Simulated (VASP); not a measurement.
# Cu36Si (a cell with a defect) in VASP: a series of runs

Runs on Cu36Si (a cell with a defect). Level: PBE. Tasks: single point.

Everything below comes from runs of VASP 6.6.1. Logs are shortened: lines on timing, memory, paths and dates and some standing lists are left out, and cuts for length are marked.

### Step 1. The cell of the first run

The cell holds a defect, 37 atoms: a = 7.701 Å, b = 7.701 Å, c = 10.268 Å, α = 60.00°, β = 60.00°, γ = 60.00°.

### Step 2. Single point, PBE

Input file INCAR:

```
SYSTEM = Cu36Si
  PREC = Accurate
  ENCUT = 520
  EDIFF = 1E-7
  ISMEAR = 1
  SIGMA = 0.1
  LREAL = Auto
  LASPH = .TRUE.
  NELM = 60
  ALGO = Normal
  ISIF = 2
  LWAVE = .FALSE.
  LCHARG = .TRUE.
  GGA = PE
  LELF = .TRUE.
  LVHAR = .TRUE.
  NBANDS = 224
  LUSENCCL = .FALSE.
```

Input file KPOINTS:

```
Automatic mesh
0
G
  3 3 2
  0 0 0
```

Input file POSCAR:

```
Cu36Si
1.0
    0.0000000000      5.4455251000      5.4455251000
    5.4455251000      0.0000000000      5.4455251000
    7.2607001300      7.2607001300      0.0000000000
Cu Si
36 1
Direct
    0.0020067854     -0.0050142088     -0.0047622129
   -0.0067144122     -0.0006015031      0.2485079218
   -0.0138808469      0.0301253776      0.4791754841
    0.0070367870     -0.0073684354      0.7393466062
    0.0020819847      0.3144432297      0.0118022365
    0.0196943358      0.3327480760      0.2374028632
    0.0085082704      0.3343429635      0.4935413852
    0.0040410244      0.3249632437      0.7474598045
    0.0293519903      0.6614214302     -0.0191420934
    0.0070843489      0.6643500734      0.2455556583
   -0.0059422185      0.6683270085      0.5013798167
   -0.0716608578      0.6342488441      0.8080413590
    0.3296354285      0.0040563581     -0.0061684134
    0.3427385726     -0.0061174082      0.2402643641
    0.3368932227      0.0020149572      0.4925259873
    0.3334192693      0.0003948196      0.7456147345
    0.3479669940      0.3247156092     -0.0057517869
    0.3429256988      0.3287195389      0.2441073820
    0.3324983297      0.3331610757      0.4991568217
    0.3320381353      0.3330940482      0.7503119400
    0.3349515366      0.6645050631     -0.0031144379
    0.3100781778      0.6722103806      0.2432179361
    0.1913223208      0.7160807137      0.6025976038
    0.3598002881      0.6550331574      0.7556344983
    0.6766711074      0.0024241005     -0.0134968389
    0.6708739622      0.0034283195      0.2422015740
    0.6630937208     -0.0008481276      0.4969031134
    0.6654161781     -0.0025590737      0.7466248988
    0.6743765629      0.3353042115     -0.0049355433
    0.6662737630      0.3359765067      0.2534880200
    0.6766580692      0.3232985741      0.5036214738
    0.6791965756      0.3261308997      0.7449678272
    0.6291391440      0.6718542166      0.0194036384
    0.7263082857      0.6715811483      0.2079292593
    0.6709670662      0.6653971717      0.4912487689
    0.6643572353      0.6672603529      0.7425843105
    0.4439096241      0.6311450112      0.4087373045
```

Potentials or basis: VASP PAW PBE potentials, release 64 (Cu, Si).

Started as:

```bash
> cat potpaw_PBE.64/Cu/POTCAR potpaw_PBE.64/Si/POTCAR > POTCAR
> mpirun -np 1 vasp_std > vasp.out
```

OUTCAR:

```text
SYSTEM = Cu36Si
   PREC = Accurate
   ENCUT = 520
   EDIFF = 1E-7
   ISMEAR = 1
   LREAL = Auto
   LASPH = .TRUE.
   NELM = 60
   ISIF = 2
   GGA = PE

 ion  position               nearest neighbor table
   1  0.002  0.995  0.995-  25 2.52   8 2.54  26 2.54   9 2.54   5 2.55  13 2.55  21 2.55  16 2.56
                            10 2.56  29 2.57   2 2.58   4 2.62
   2  0.993  0.999  0.249-   5 2.43   3 2.47  22 2.48  26 2.50  10 2.54  27 2.55  30 2.56  11 2.57
                             1 2.58  13 2.60   6 2.62  14 2.63
   3  0.986  0.030  0.479-  23 2.25  31 2.33   6 2.42   2 2.47   7 2.51  27 2.53  14 2.61  28 2.62
                             4 2.62  11 2.65  15 2.67
   4  0.007  0.993  0.739-   9 2.52  15 2.54  25 2.54  32 2.55  23 2.55  28 2.58  16 2.58   7 2.58
                             8 2.59   1 2.62   3 2.62  24 2.67  12 2.79
   5  0.002  0.314  0.012-  12 2.32   2 2.43  13 2.46   6 2.46  29 2.53  30 2.54   1 2.55  20 2.62
                            17 2.62   9 2.63   8 2.67
   6  0.020  0.333  0.237-   3 2.42  34 2.45   5 2.46  18 2.51  17 2.51  10 2.55  14 2.55   9 2.58
                             7 2.59   2 2.62  30 2.63  31 2.69
   7  0.009  0.334  0.494-   3 2.51  19 2.52  10 2.54  15 2.54  31 2.55   8 2.56  11 2.56  32 2.56
                            18 2.57  35 2.58   4 2.58   6 2.59
   8  0.004  0.325  0.747-  12 2.48  32 2.51  16 2.52  19 2.54  29 2.54   1 2.54   7 2.56  20 2.57
                            11 2.59   4 2.59  36 2.63   5 2.67
   9  0.029  0.661  0.981-  34 2.33  12 2.39  24 2.44  21 2.45   4 2.52  17 2.53   1 2.54   6 2.58
                             5 2.63  10 2.65  25 2.67
  10  0.007  0.664  0.246-  34 2.35  22 2.35  21 2.54   2 2.54   7 2.54   6 2.55  35 2.56   1 2.56
                            18 2.59  11 2.59  26 2.60   9 2.65
  11  0.994  0.668  0.501-  23 2.46  36 2.51  22 2.55  27 2.55  35 2.55   7 2.56   2 2.57   8 2.59
                            10 2.59  19 2.59   3 2.65
  12  0.928  0.634  0.808-  23 2.15  33 2.25  36 2.31   5 2.32   9 2.39   8 2.48  28 2.48  20 2.78
                             4 2.79
  13  0.330  0.004  0.994-  33 2.44   5 2.46  20 2.52  14 2.54  17 2.55  16 2.55   1 2.55  22 2.56
[... 21 lines left out ...]
  24  0.360  0.655  0.756-  23 2.25  36 2.33  21 2.42   9 2.44  32 2.50  17 2.50  16 2.52  35 2.57
                            20 2.62   4 2.67  15 2.69
  25  0.677  0.002  0.987-  34 2.43  32 2.49  17 2.51   1 2.52  28 2.53   4 2.54  33 2.58  14 2.59
                            29 2.60  26 2.61  13 2.63   9 2.67
  26  0.671  0.003  0.242-   2 2.50  18 2.52   1 2.54  29 2.55  34 2.55  27 2.57  15 2.57  14 2.57
                            35 2.58  10 2.60  30 2.60  25 2.61
  27  0.663  0.999  0.497-  15 2.52   3 2.53  36 2.54  16 2.55   2 2.55  30 2.55  11 2.55  19 2.56
                            28 2.57  35 2.57  26 2.57  31 2.59
  28  0.665  0.997  0.747-  12 2.48  31 2.50  25 2.53  16 2.55  13 2.56  27 2.57  36 2.57   4 2.58
                            20 2.58  32 2.58   3 2.62  33 2.67
  29  0.674  0.335  0.995-   5 2.53   8 2.54  26 2.55  18 2.56  17 2.56  33 2.56   1 2.57  21 2.58
                            36 2.58  32 2.59  25 2.60  30 2.63
  30  0.666  0.336  0.253-  33 2.51   5 2.54  19 2.55  27 2.55   2 2.56  31 2.56  18 2.57  26 2.60
                            34 2.62  29 2.63   6 2.63  22 2.67  37 2.76
  31  0.677  0.323  0.504-  37 2.23   3 2.33  32 2.50  28 2.50   7 2.55  35 2.55  30 2.56  27 2.59
                            20 2.59  19 2.64   6 2.69
  32  0.679  0.326  0.745-  25 2.49  31 2.50  24 2.50   8 2.51   4 2.55  17 2.56   7 2.56  36 2.56
                            28 2.58  29 2.59  35 2.61  20 2.62
  33  0.629  0.672  0.019-  12 2.25  22 2.38  34 2.40  21 2.42  13 2.44  30 2.51  29 2.56  25 2.58
                            28 2.67  36 2.73
  34  0.726  0.672  0.208-  37 2.15   9 2.33  10 2.35  33 2.40  25 2.43   6 2.45  26 2.55  30 2.62
                            35 2.70  14 2.74
  35  0.671  0.665  0.491-  37 2.45  31 2.55  11 2.55  10 2.56  36 2.56  24 2.57  27 2.57   7 2.58
                            26 2.58  15 2.58  32 2.61  34 2.70
  36  0.664  0.667  0.743-  12 2.31  24 2.33  11 2.51  27 2.54  16 2.56  32 2.56  35 2.56  28 2.57
                            21 2.57  29 2.58   8 2.63  33 2.73
  37  0.444  0.631  0.409-  23 2.08  34 2.15  22 2.22  31 2.23  14 2.40  19 2.43  35 2.45  30 2.76

  LATTYP: Found a base centered monoclinic cell.
 ALAT       =    13.3387578765
 B/A-ratio  =     0.5773502692
 C/A-ratio  =     0.7698003586
 COS(beta)  =    -0.5773502692

  Lattice vectors:

 A1 = (   0.0000000000,  -5.4455251000,  -5.4455251000)
 A2 = (  -5.4455251000,   0.0000000000,  -5.4455251000)
 A3 = (   7.2607001300,   7.2607001300,   0.0000000000)

Analysis of symmetry for initial positions (statically):
=====================================================================
 Subroutine PRICEL returns:
 Original cell was already a primitive cell.

 Routine SETGRP: Setting up the symmetry group for a
 base centered monoclinic supercell.

 Subroutine GETGRP returns: Found  1 space group operations
 (whereof  1 operations were pure point group operations)
 out of a pool of  4 trial point group operations.

The static configuration has the point symmetry C_1 .

Analysis of symmetry for dynamics (positions and initial velocities):
=====================================================================
 Subroutine PRICEL returns:
 Original cell was already a primitive cell.
[... 120 lines left out ...]
     0.034431941  0.034431941 -0.034431941     0.000000000  0.000000000  0.500000000

  Length of vectors
     0.053011441  0.053011441  0.059637872

  Shift w.r.t. Gamma in fractional coordinates (k-lattice)
     0.000000000  0.000000000  0.000000000

 Subroutine IBZKPT returns following result:
 ===========================================

 Found     10 irreducible k-points:

 Following reciprocal coordinates:
            Coordinates               Weight
  0.000000  0.000000  0.000000      1.000000
  0.333333  0.000000  0.000000      2.000000
  0.000000 -0.333333  0.000000      2.000000
  0.333333  0.333333  0.000000      2.000000
 -0.333333  0.333333  0.000000      2.000000
  0.000000  0.000000  0.500000      1.000000
  0.333333  0.000000  0.500000      2.000000
  0.000000 -0.333333  0.500000      2.000000
  0.333333  0.333333  0.500000      2.000000
 -0.333333  0.333333  0.500000      2.000000
   k-points           NKPTS =     10   k-points in BZ     NKDIM =     10   number of bands    NBANDS=    224
   number of dos      NEDOS =    301   number of ions     NIONS =     37
   total plane-waves  NPLWV = 288000
   dimension x,y,z NGX =    60 NGY =   60 NGZ =   80
   dimension x,y,z NGXF=   120 NGYF=  120 NGZF=  160
   ions per type =              36   1
   NGX,Y,Z   is equivalent  to a cutoff of  12.95, 12.95, 12.95 a.u.
   NGXF,Y,Z  is equivalent  to a cutoff of  25.90, 25.90, 25.90 a.u.
 SYSTEM =  Cu36Si
   PREC   = accura    normal or accurate (medium, high low for compatibility)
   ISTART =      0    job   : 0-new  1-cont  2-samecut
   ICHARG =      2    charge: 1-file 2-atom 10-const
   ISPIN  =      1    spin polarized calculation?
   LNONCOLLINEAR =      F non collinear calculations
   LSORBIT =      F    spin-orbit coupling
   LASPH  =      T    aspherical Exc in radial PAW
   ENCUT  =  520.0 eV  38.22 Ry    6.18 a.u.  14.32 14.32 19.09*2*pi/ulx,y,z
   NELM   =     60;   NELMIN=  2; NELMDL= -5     # of ELM steps
   EDIFF  = 0.1E-06   stopping-criterion for ELM
   LREAL  =      T    real-space projection
   EDIFFG = 0.1E-05   stopping-criterion for IOM
   NSW    =      0    number of steps for IOM
   IBRION =     -1    ionic relax: 0-MD 1-quasi-New 2-CG
   NFREE  =      0    steps in history (QN), initial steepest desc. (CG)
   ISIF   =      2    stress and relaxation
   ISYM   =      2    0-nonsym 1-usesym 2-fastsym
   POTIM  = 0.5000    time-step for ionic-motion
   TEBEG  =    0.0;   TEEND  =   0.0 temperature during run
   PSTRESS=    0.0 pullay stress
   NELECT =     400.0000    total number of electrons
   NUPDOWN=      -1.0000    fix difference up-down
   EMIN   =  10.00;   EMAX   =-10.00  energy-range for DOS
   EFERMI =   0.00;   METHOD = LEGACY
   ISMEAR =     1;   SIGMA  =   0.10  broadening in eV -4-tet -1-fermi 0-gaus
   EFERMI_NEDOS =   21; number of points for ismear=-14 and -15
   IALGO  =     38    algorithm
   IMIX   =      4    mixing-type and parameters
     AMIX     =   0.40;   BMIX     =  1.00
     AMIX_MAG =   1.60;   BMIX_MAG =  1.00
  volume/ion in A,a.u.               =      11.64        78.54
  Fermi-wavevector in a.u.,A,eV,Ry     =   1.597345  3.018545 34.715430  2.551512
  Thomas-Fermi vector in A             =   2.694966
   LORBIT       =      0    0 simple, 1 ext, 2 COOP (PROOUT), +10 PAW based schemes
   GGA     = PE    functional components
   LHFCALC =     F    Hartree Fock is set to
   AEXX    =    0.0000 exact exchange contribution
   IVDW    =     0    specifies the selected vdW correction
   LEPSILON=     F    determine dielectric tensor
   LRPA    =     F    only Hartree local field effects (RPA)
 non-spin polarized calculation
 Methfessel and Paxton  Order N= 1 SIGMA  =   0.10
  energy-cutoff  :      520.00
  volume of cell :      430.61
 maximum number of plane-waves:     11618
 NGX is ok and might be reduce to    60

 number of electron     400.0000013 magnetization

 Free energy of the ion-electron system (eV)
  ---------------------------------------------------
  ext. energy  EPLUGINS =         0.00000000
  ---------------------------------------------------
  free energy    TOTEN  =      -136.57026345 eV

  energy without entropy =     -136.56812506  energy(sigma->0) =     -136.56955065

 E-fermi :   7.9659     XC(G=0): -12.7809

 val. band max:        7.9602416379   @ k =   0.3333   0.3333   0.5000
 cond. band min:       7.9881978712   @ k =   0.0000  -0.3333   0.0000
 fundamental gap:      0.0279562333
 Fermi energy:         7.9659036877

 k-point     1 :       0.0000    0.0000    0.0000
  band No.  band energies     occupation
      1      -2.5874      2.00000
      2      -0.7265      2.00000
      3       0.3470      2.00000
      4       0.9020      2.00000
      5       1.2276      2.00000
      6       1.2931      2.00000
[... 2139 lines left out ...]
    211       9.6209     -0.00000
    212       9.7610     -0.00000
 [bands above 212 left out]

------------------------ aborting loop because EDIFF is reached ----------------------------------------

  FORCE on cell =-STRESS in cart. coord.  units (eV):
  Direction    XX          YY          ZZ          XY          YZ          ZX
  --------------------------------------------------------------------------------------
  -------------------------------------------------------------------------------------
  Total       20.4338237     25.1365662     21.7641029      2.0932069      0.0200469     -9.2270644
  in kB       76.0277610     93.5251704     80.9773067      7.7881573      0.0745883    -34.3309728
  external PRESSURE =      83.5100794 kB  Pullay stress =       0.0000000 kB

 VOLUME and BASIS-vectors are now :
 -----------------------------------------------------------------------------
  energy-cutoff  :      520.00
  volume of cell :      430.61
      direct lattice vectors                 reciprocal lattice vectors
     0.000000000  5.445525100  5.445525100    -0.091818510  0.091818510  0.091818510
     5.445525100  0.000000000  5.445525100     0.091818510 -0.091818510  0.091818510
     7.260700130  7.260700130  0.000000000     0.068863882  0.068863882 -0.068863882

 POSITION                                       TOTAL-FORCE (eV/Angst)
 -----------------------------------------------------------------------------------
     12.64434      7.23705      5.42915        -0.002316      0.002113     -0.016134
      7.24659      7.21330     10.85121         0.006508      0.004400      0.000940
      3.64320      8.84909      5.53399         0.005852     -0.009773     -0.000807
     10.77357      5.40649      5.44372        -0.003368     -0.008093     -0.007867
      1.79800      0.09703      1.72365        -0.008160     -0.004318     -0.008513
      3.53570      1.83096      1.91923         0.018451     -0.017193     -0.002105
[... 29 lines left out ...]
      9.02526      9.00946      7.25136        -0.003996     -0.003000      0.000036
      6.40464      5.38504      5.85424        -0.202791      0.041211     -0.106671
 -----------------------------------------------------------------------------------
    total drift:                               -0.001278      0.001920     -0.000886

  FREE ENERGIE OF THE ION-ELECTRON SYSTEM (eV)
  ---------------------------------------------------
  free  energy   TOTEN  =      -136.5702634515 eV

  energy  without entropy=     -136.5681250593  energy(sigma->0) =     -136.56955065
```

It took 11 min on 1 × NVIDIA H100 80GB with 1 thread of AMD EPYC 7R13 (Zen 3), shared host; peak memory 2 GiB.

Results:

| Item | Value |
| --- | --- |
| Free energy | -136.5703 eV |
| Pressure | 8.4 GPa |
| Largest force | 0.233 eV/Å |
| Band gap on the k mesh | zero (bands 200 and 201 overlap by 0.48 eV) |

Forces in eV/Å, atoms in the order of the input:
```
Cu  -0.002  0.002 -0.016
Cu   0.007  0.004  0.001
Cu   0.006 -0.010 -0.001
Cu  -0.003 -0.008 -0.008
Cu  -0.008 -0.004 -0.009
Cu   0.018 -0.017 -0.002
Cu   0.006  0.006  0.008
Cu  -0.005  0.005 -0.014
Cu  -0.022 -0.008 -0.007
Cu   0.013  0.015  0.001
Cu   0.008  0.017 -0.006
Cu  -0.024 -0.002 -0.003
Cu   0.011 -0.005  0.007
Cu  -0.006  0.058 -0.031
Cu  -0.001  0.001  0.001
Cu   0.008 -0.004  0.002
Cu   0.007  0.009 -0.027
Cu   0.001 -0.004 -0.017
Cu   0.023  0.000  0.012
Cu   0.012 -0.030  0.021
Cu   0.001  0.000  0.003
Cu  -0.015 -0.053 -0.020
Cu   0.075 -0.016  0.130
Cu   0.014  0.021  0.011
Cu   0.017 -0.037  0.022
Cu   0.028 -0.001  0.012
Cu  -0.008  0.004 -0.018
Cu  -0.001  0.018 -0.030
Cu   0.013 -0.008  0.003
Cu  -0.003 -0.002 -0.003
Cu  -0.017  0.079 -0.041
Cu   0.014 -0.011  0.015
Cu   0.007  0.023  0.012
Cu   0.052 -0.027  0.109
Cu  -0.016 -0.055 -0.010
Cu  -0.004 -0.003  0.000
Si  -0.203  0.041 -0.107
```

Caveat: the k points lie up to 0.37 Å⁻¹ apart.

### Step 3. Single point, PBE

Input file INCAR:

```
SYSTEM = Cu36Si
PREC = Accurate
ENCUT = 520
EDIFF = 1E-7
ISMEAR = 1
SIGMA = 0.1
LREAL = Auto
LASPH = .TRUE.
NELM = 100
ALGO = Normal
ISIF = 2
LWAVE = .FALSE.
LCHARG = .FALSE.
GGA = PE
NBANDS = 224
LUSENCCL = .FALSE.
```

KPOINTS is that of step 2.

Input file POSCAR:

```
Cu36Si
1.0
    0.0000000000      5.4455251000      5.4455251000
    5.4455251000      0.0000000000      5.4455251000
    7.2607001300      7.2607001300      0.0000000000
Cu Si
36 1
Direct
   -0.0058834547      0.0044474132     -0.0029864200
   -0.0099279682      0.0010507710      0.2493690646
   -0.0018199347     -0.0041984014      0.4986326987
   -0.0016768814      0.0050537826      0.7440354791
   -0.0071820438      0.3349170129      0.0072139049
    0.0039991552      0.3259640654      0.2514606673
   -0.0008544631      0.3302590599      0.4970464191
   -0.0003221912      0.3419751935      0.7465085189
    0.0300240100      0.6719376796     -0.0208282256
    0.0085115759      0.6659928902      0.2439861127
   -0.0187574197      0.6733227618      0.4946995380
   -0.0525754624      0.6768348198      0.7826920129
    0.3231560718     -0.0091406245      0.0037455754
    0.3203085961      0.0362827269      0.2215043276
    0.3263699951      0.0076336073      0.4987912922
    0.3264519890     -0.0039842806      0.7509689703
    0.3388047004      0.3435638374     -0.0101915103
    0.3346986685      0.3393281577      0.2451883383
    0.3288698458      0.3208256262      0.5001050773
    0.3329272139      0.3021019038      0.7729207101
    0.3308698366      0.6664121335     -0.0003664936
    0.3299659752      0.6678962879      0.2637423342
    0.2388364714      0.6078418406      0.5766826787
    0.3406178405      0.6653841335      0.7382490537
    0.6685344266     -0.0003399121     -0.0104101531
    0.6650236540     -0.0059171520      0.2470422918
    0.6610922609      0.0045366608      0.5003099474
    0.6596334484      0.0069872968      0.7445423173
    0.6675904405      0.3291755096     -0.0013577892
    0.6634991913      0.3258020976      0.2509680151
    0.6500392405      0.3517879295      0.4959808194
    0.6710676074      0.3293198483      0.7483761074
    0.6384924201      0.6648603089      0.0060735878
    0.7306163183      0.6460826891      0.1998156478
    0.6827993502      0.6566817588      0.5087034217
    0.6561674833      0.6673247177      0.7534512378
    0.4653013169      0.7500193140      0.3893124560
```

Potentials or basis: VASP PAW PBE potentials, release 64 (Cu, Si).

Started as:

```bash
> cat potpaw_PBE.64/Cu/POTCAR potpaw_PBE.64/Si/POTCAR > POTCAR
> mpirun -np 1 vasp_std > vasp.out
```

It took 9.8 min on 1 × NVIDIA H100 80GB with 1 thread of AMD EPYC 7R13 (Zen 3), shared host; peak memory 1.9 GiB.

Results (log left out):

* Free energy: -136.7751 eV
* Pressure: 8.2 GPa
* Largest force: 0.114 eV/Å
* Band gap on the k mesh: zero (bands 200 and 201 overlap by 0.46 eV)

Forces in eV/Å, atoms in the order of the input:
```
Cu   0.008  0.001  0.001
Cu   0.004  0.011  0.003
Cu   0.006  0.021 -0.006
Cu   0.010 -0.002  0.007
Cu   0.005 -0.001  0.007
Cu   0.016 -0.010 -0.004
Cu   0.010 -0.004  0.002
Cu   0.002  0.001  0.003
Cu   0.019 -0.008 -0.013
Cu   0.010  0.000  0.000
Cu  -0.001  0.012  0.000
Cu  -0.026  0.005  0.045
Cu  -0.008  0.023 -0.022
Cu   0.010 -0.053  0.051
Cu   0.015 -0.002  0.006
Cu  -0.008  0.005 -0.002
Cu   0.012 -0.028  0.020
Cu   0.012 -0.006  0.003
Cu  -0.010  0.006 -0.008
Cu  -0.003  0.032 -0.038
Cu   0.001 -0.001  0.000
Cu  -0.014  0.020 -0.007
Cu  -0.078  0.079 -0.025
Cu   0.011 -0.025  0.006
Cu   0.000 -0.002 -0.001
Cu   0.000  0.000 -0.002
Cu  -0.009  0.008 -0.003
Cu  -0.009  0.006 -0.001
Cu  -0.004 -0.002 -0.007
Cu  -0.010  0.002 -0.007
Cu  -0.018  0.003 -0.005
Cu  -0.001 -0.017  0.000
Cu  -0.023  0.014  0.010
Cu   0.016 -0.002 -0.018
Cu  -0.006 -0.002  0.000
Cu  -0.009  0.002 -0.001
Si   0.068 -0.086  0.005
```

Stress tensor (GPa, compression positive):
```
 7.76  0.74 -2.35
 0.74  9.03 -0.41
-2.35 -0.41  7.95
```

Levels at points of the mesh, in eV from the Fermi level:
```
           k point  band 196  band 197  band 198  band 199  band 200  band 201  band 202  band 203  band 204  band 205
(0.00, 0.00, 0.00)     -1.05     -0.76     -0.62     -0.15      0.25      0.75      0.80      0.91      1.01      1.05
(0.00, 0.00, 0.50)     -1.51     -1.21     -1.14     -1.12     -1.07     -0.19     -0.10      1.16      1.70      1.79
```

Caveat: the k points lie up to 0.37 Å⁻¹ apart.

The gap in the log of VASP goes by the Fermi energy; the results here count the filled bands.